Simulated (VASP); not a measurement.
A run of VASP 6.6.1:

Contents of INCAR:

```
SYSTEM = Ag3Au
PREC     = Accurate       ! precision mode
ENCUT    = 500            ! plane-wave cutoff, eV
EDIFF    = 1E-6           ! SCF threshold, eV
ISMEAR   = 1              ! smearing method
SIGMA    = 0.05           ! smearing width, eV
LREAL    = .False.        ! projectors in reciprocal space
LASPH    = .True.         ! aspherical terms in the spheres
NELM     = 120            ! most SCF steps
ALGO     = Normal         ! electronic algorithm
ISIF     = 2              ! what is computed and relaxed
LWAVE    = .False.        ! write WAVECAR
LCHARG   = .False.        ! write CHGCAR
GGA      = CA             ! functional
NBANDS   = 30             ! bands
GGA_COMPAT= .False.
```

Contents of KPOINTS:

```
regular mesh
0
Gamma
  6 6 6
  0 0 0
```

Contents of POSCAR:

```
Ag3Au
1.0
    4.0099801345      0.0000000000      0.0000000000
    0.0000000000      4.0099801345      0.0000000000
    0.0000000000      0.0000000000      4.0099801345
Ag Au
3 1
Direct
    0.5000000000      0.0000000000      0.5000000000
    0.0000000000      0.5000000000      0.5000000000
    0.5000000000      0.5000000000      0.0000000000
    0.0000000000      0.0000000000      0.0000000000
```

Potentials or basis: VASP PAW LDA potentials, release 64 (Ag, Au).

Command:

```sh
$ cat potpaw_LDA.64/Ag/POTCAR potpaw_LDA.64/Au/POTCAR > POTCAR
$ mpirun -np 1 vasp_std > vasp.out
```

Hardware: 1 thread of Intel Xeon 8481C, with other jobs on the host.

Q: Estimate the wall time of this run.

A: Run time: 29 s on 1 thread of Intel Xeon 8481C, on a shared host, peak memory 0.17 GiB. Counts: scf iterations 12, k points 20.
